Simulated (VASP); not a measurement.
# MgSe (P6_3mc) in VASP: a series of runs, part 3 of 3

VASP 6.6.1.

### Step 5. Electric field gradients, PBEsol (volume scaled by 0.99)

Input file INCAR:

```
SYSTEM = MgSe
ALGO = Normal ; EDIFF = 1E-8
ENCUT = 520 ; GGA = PS
GGA_COMPAT = .False. ; ISIF = 2
ISMEAR = -1 ; LASPH = .True.
LCHARG = .False. ; LEFG = .True.
LREAL = .False. ; LWAVE = .False.
NBANDS = 16 ; NELM = 120
PREC = Accurate ; SIGMA = 0.01
```

Input file KPOINTS:

```
k-points
0
Gamma
  7 7 4
  0 0 0
```

Input file POSCAR:

```
MgSe
1.0
    4.2073484884      0.0000000000      0.0000000000
   -2.1036742442      3.6436706736      0.0000000000
    0.0000000000      0.0000000000      6.7939192723
Mg Se
2 2
Direct
    0.6666666667      0.3333333333      0.4983122400
    0.3333333333      0.6666666667      0.9983122400
    0.6666666667      0.3333333333      0.8766877600
    0.3333333333      0.6666666667      0.3766877600
```

Potentials or basis: VASP PAW PBE potentials, release 64 (Mg, Se).

Started as:

```console
$ cat potpaw_PBE.64/Mg/POTCAR potpaw_PBE.64/Se/POTCAR > POTCAR
$ mpirun -np 1 vasp_std > vasp.out
```

OUTCAR:

```text
SYSTEM = MgSe
   EDIFF = 1E-8
   ENCUT = 520
   GGA = PS
   ISIF = 2
   ISMEAR = -1
   LASPH = .True.
   LREAL = .False.
   NELM = 120
   PREC = Accurate

 ion  position               nearest neighbor table
   1  0.667  0.333  0.498-   4 2.57   4 2.57   4 2.57   3 2.57
   2  0.333  0.667  0.998-   3 2.57   3 2.57   3 2.57   4 2.57
   3  0.667  0.333  0.877-   2 2.57   2 2.57   2 2.57   1 2.57
   4  0.333  0.667  0.377-   1 2.57   1 2.57   1 2.57   2 2.57

  LATTYP: Found a hexagonal cell.
 ALAT       =     4.2073484884
 C/A-ratio  =     1.6147745524

  Lattice vectors:

 A1 = (   4.2073484884,   0.0000000000,   0.0000000000)
 A2 = (  -2.1036742442,   3.6436706736,   0.0000000000)
 A3 = (   0.0000000000,   0.0000000000,   6.7939192723)

Analysis of symmetry for initial positions (statically):
=====================================================================
 Subroutine PRICEL returns:
 Original cell was already a primitive cell.

 Routine SETGRP: Setting up the symmetry group for a
 hexagonal supercell.

 Subroutine GETGRP returns: Found 12 space group operations
 (whereof  6 operations were pure point group operations)
 out of a pool of 24 trial point group operations.

The static configuration has the point symmetry C_3v.
 The point group associated with its full space group is C_6v.

Analysis of symmetry for dynamics (positions and initial velocities):
=====================================================================
 Subroutine PRICEL returns:
 Original cell was already a primitive cell.

 Routine SETGRP: Setting up the symmetry group for a
 hexagonal supercell.
[... 621 lines left out ...]

  FORCE on cell =-STRESS in cart. coord.  units (eV):
  Direction    XX          YY          ZZ          XY          YZ          ZX
  --------------------------------------------------------------------------------------
  -------------------------------------------------------------------------------------
  Total        0.1616985      0.1616985      0.1102798      0.0000000      0.0000000      0.0000000
  in kB        2.4874162      2.4874162      1.6964401      0.0000000      0.0000000      0.0000000
  external PRESSURE =       2.2237575 kB  Pullay stress =       0.0000000 kB

 VOLUME and BASIS-vectors are now :
 -----------------------------------------------------------------------------
  energy-cutoff  :      520.00
  volume of cell :      104.15
      direct lattice vectors                 reciprocal lattice vectors
     4.207348488  0.000000000  0.000000000     0.237679385  0.137224257  0.000000000
    -2.103674244  3.643670674  0.000000000     0.000000000  0.274448513  0.000000000
     0.000000000  0.000000000  6.793919272     0.000000000  0.000000000  0.147190445

 POSITION                                       TOTAL-FORCE (eV/Angst)
 -----------------------------------------------------------------------------------
      2.10367      1.21456      3.38549         0.000000     -0.000000     -0.013262
     -0.00000      2.42911      6.78245         0.000000     -0.000000     -0.013262
      2.10367      1.21456      5.95615         0.000000      0.000000      0.013262
     -0.00000      2.42911      2.55919        -0.000000     -0.000000      0.013262
 -----------------------------------------------------------------------------------
    total drift:                               -0.000000     -0.000000     -0.000136

  FREE ENERGIE OF THE ION-ELECTRON SYSTEM (eV)
  ---------------------------------------------------
  free  energy   TOTEN  =       -16.0341215248 eV

  energy  without entropy=      -16.0341215248  energy(sigma->0) =      -16.03412152

 Electric field gradients (V/A^2)
---------------------------------------------------------------------
 ion       V_xx      V_yy      V_zz      V_xy      V_xz      V_yz
---------------------------------------------------------------------
   1      -0.403    -0.403     0.807     0.000    -0.000     0.000
   2      -0.403    -0.403     0.807     0.000     0.000    -0.000
   3       0.316     0.316    -0.631    -0.000    -0.000     0.000
   4       0.316     0.316    -0.631    -0.000     0.000    -0.000
---------------------------------------------------------------------

 Electric field gradients after diagonalization (V/A^2)
 (convention: |V_zz| > |V_xx| > |V_yy|)
----------------------------------------------------------------------
 ion       V_xx      V_yy      V_zz     asymmetry (V_yy - V_xx)/ V_zz
----------------------------------------------------------------------
   1      -0.403    -0.403     0.807       0.000
   2      -0.403    -0.403     0.807       0.000
   3       0.316     0.315    -0.631       0.000
   4       0.316     0.315    -0.631       0.000
----------------------------------------------------------------------

           NMR quadrupolar parameters

 Cq : quadrupolar parameter    Cq=e*Q*V_zz/h
 eta: asymmetry parameters     (V_yy - V_xx)/ V_zz
 Q  : nuclear electric quadrupole moment in mb (millibarn)
----------------------------------------------------------------------
 ion       Cq(MHz)       eta       Q (mb)
----------------------------------------------------------------------
   1       0.002       0.000       1.000
   2       0.002       0.000       1.000
   3      -0.002       0.000       1.000
   4      -0.002       0.000       1.000
----------------------------------------------------------------------
```

stdout:

```text
POSCAR found type information on POSCAR MgSe
 POSCAR found :  2 types and       4 ions
 scaLAPACK will be used
 -----------------------------------------------------------------------------
|                                                                             |
|                                                                             |
|     You enforced a specific xc type in the INCAR file but a different       |
|     I HOPE YOU KNOW WHAT YOU ARE DOING!                                     |
|                                                                             |
 -----------------------------------------------------------------------------

 LDA part: xc-table for (Slater+PW92), standard interpolation
 POSCAR, INCAR and KPOINTS ok, starting setup
 FFT: planning ... GRIDC
 FFT: planning ... GRID_SOFT
 FFT: planning ... GRID
 WAVECAR not read
 entering main loop
ion   1

ion   2

ion   3

ion   4
```

Run time: 30 s. Hardware: 1 thread of Intel Xeon Platinum 8488C (Sapphire Rapids), shared host; peak memory 0.24 GiB.

Results:

- Free energy: -16.0341 eV
- Pressure: 0.2 GPa
- Largest force: 0.013 eV/Å
- Band gap on the k mesh: 2.56 eV, direct

Forces on the atoms (eV/Å):
```
Mg   0.000  0.000 -0.013
Mg   0.000  0.000 -0.013
Se   0.000  0.000  0.013
Se   0.000  0.000  0.013
```

Stress tensor (GPa, compression positive):
```
0.25 0.00 0.00
0.00 0.25 0.00
0.00 0.00 0.17
```

Levels at points of the mesh, in eV from the valence-band top:
| k point | band 5 | band 6 | band 7 | band 8 | band 9 | band 10 | band 11 | band 12 |
| --- | --- | --- | --- | --- | --- | --- | --- | --- |
| (0.00, 0.00, 0.00) | -0.51 | -0.06 | -0.06 | 0.00 | 2.56 | 3.86 | 6.75 | 6.75 |
| (0.00, 0.00, 0.50) | -0.29 | -0.29 | -0.29 | -0.29 | 4.11 | 4.11 | 6.91 | 6.91 |

Electric field gradients, principal values (V/Å²):
```
atom   least  middle  greatest (by size)
1 Mg  -0.403  -0.403               0.807
2 Mg  -0.403  -0.403               0.807
3 Se   0.315   0.316              -0.631
4 Se   0.315   0.316              -0.631
```

Caveat: without QUAD_EFG the Cq values of the log hold for a quadrupole moment of 1 mb, not for the nuclei; the PAW data sets were made with another functional, which shifts forces and pressure a little.

### Step 6. Summary

```csv
cell,gap on the mesh (eV),pressure (GPa),largest force (eV/Å)
"a = 4.135, b = 4.135, c = 6.678 Å, angles 90.0, 90.0, 120.0°, 4 atoms",2.79,3.0,0.02
"a = 4.164, b = 4.164, c = 6.725 Å, angles 90.0, 90.0, 120.0°, 4 atoms",2.69,1.8,0.02
"a = 4.193, b = 4.193, c = 6.771 Å, angles 90.0, 90.0, 120.0°, 4 atoms",2.61,0.7,0.01
"a = 4.207, b = 4.207, c = 6.794 Å, angles 90.0, 90.0, 120.0°, 4 atoms",2.56,0.2,0.01
```

Alike in all rows: task electric field gradients; level PBEsol; potentials or basis VASP PAW PBE potentials, release 64 (Mg, Se); no spin polarisation; k mesh 7 × 7 × 4; cutoff (eV) 520; smearing fermi-dirac 0.01 eV.

Caveats: the PAW data sets were made with another functional, which shifts forces and pressure a little.

Total energies depend on the potentials used, so only differences within one code and one set of settings carry meaning.
